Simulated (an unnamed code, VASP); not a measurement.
# Two plane-wave programs on SnSe

The input INCAR:

```
ALGO     = Normal         # electronic algorithm
EDIFF    = 1E-6           # SCF threshold, eV
ENCUT    = 520            # plane-wave cutoff, eV
GGA      = PE             # functional
ISIF     = 2              # what is computed and relaxed
ISMEAR   = 0              # smearing method
LASPH    = True           # aspherical terms in the spheres
LCHARG   = False          # write CHGCAR
LREAL    = False          # projectors in reciprocal space
LWAVE    = False          # write WAVECAR
NBANDS   = 17             # bands
NELM     = 80             # most SCF steps
PREC     = Accurate       # precision mode
SIGMA    = 0.1            # smearing width, eV
```

Contents of KPOINTS:

```
k-points
0
Gamma
  6 6 6
```

The input POSCAR:

```
SnSe
1.0
   -1.8211207900      1.8211207900      3.1373106800
    1.8211207900     -1.8211207900      3.1373106800
    1.8211207900      1.8211207900     -3.1373106800
Sn Se
1 1
Direct
    0.2919075800      0.2919075800      0.0000000000
    0.7080924200      0.7080924200      0.0000000000
```

Input for the unnamed code:

```yaml
crystal:
  lattice:
    - [-1.82112079, 1.82112079, 3.13731068]
    - [1.82112079, -1.82112079, 3.13731068]
    - [1.82112079, 1.82112079, -3.13731068]
  atoms:
    - { symbol: Sn, position: [0.29190758, 0.29190758, 0.0] }
    - { symbol: Se, position: [0.70809242, 0.70809242, 0.0] }
basis:
  ecutwfc: 420
kpoints:
  mp_grid: { grid: [6, 6, 6] }
hamiltonian:
  xc: pbe
scf:
  occupations: { method: gaussian, width: 0.1 }
  lower_state_search: "off"
output:
  forces: true
  stress: true
  eigenvalues: true
```

Alike in both runs: task single point; functional PBE; k mesh 6 × 6 × 6; occupations gaussian, width 0.1 eV; no spin polarisation.

|  | VASP | unnamed code |
| --- | --- | --- |
| version | VASP 6.6.1 | unnamed code |
| potentials or method | VASP PAW PBE potentials, release 64 (Sn_d, Se) | scalar-relativistic, plane waves, PAW |
| plane-wave cutoff (eV) | 520 | 420 |
| valence electrons in the cell | 20 | 30 |

The unnamed code gave:

```
gap on the k mesh at the Fermi level (eV) : none
rms of the force components (eV/Å)        : 0.275
```

Problem. What did VASP give for the same quantities?

Solution. gap on the k mesh at the Fermi level (eV): none; rms of the force components (eV/Å): 0.280.

Atom by atom the forces differ by 0.005 eV/Å (rms over components). A gap of «none» marks a metal or a gap that the smearing closes. VASP's potentials hold 20 valence electrons a cell and the unnamed code's 30, so a difference there can come from the potentials and not from the codes.

The k mesh is coarse, so the values compare programs but aren't converged.

Time and hardware:

- unnamed code: 2.6 s of wall time on 1 thread of an Arm Neoverse V1, started by `dft run input.yaml --threads 1 --pin off --max-ram 2560MiB --backend cpu --events-out ev --progress --plain --runs-dir out`.

Each run was timed once on a host shared with other jobs, which can slow it. A run may also have computed things that aren't shown. The unnamed code was a development build. These times show the scale of the cost.
